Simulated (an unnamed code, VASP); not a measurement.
# One calculation of HF, two programs

```
CELL_PARAMETERS angstrom
15.00000 0.00000 0.00000
0.00000 15.50000 0.00000
0.00000 0.00000 16.00000
ATOMIC_POSITIONS crystal
F 0.47503 0.49897 0.48269
H 0.52497 0.50103 0.51731
```

Alike in both runs: functional PBE; dispersion D3(BJ); k mesh 1 × 1 × 1; occupations gaussian, width 0.005 eV; no spin polarisation.

The unnamed code relaxed the structure, and its values are those at the end. VASP's run is a single point on that final structure, the one shown.

|  | VASP | unnamed code |
| --- | --- | --- |
| version | VASP 6.6.1 | unnamed code |
| potentials or method | VASP PAW PBE potentials, release 64 (F_h, H_h) | scalar-relativistic, plane waves, PAW |
| plane-wave cutoff (eV) | 1010 | 420 |
| valence electrons in the cell | 8 | 8 |

```tsv
	VASP	unnamed code	unnamed code less VASP
gap on the k mesh at the Fermi level (eV)	8.58	8.57	-0.006
rms of the force components (eV/Å)	0.015	0.006	-0.0086
```
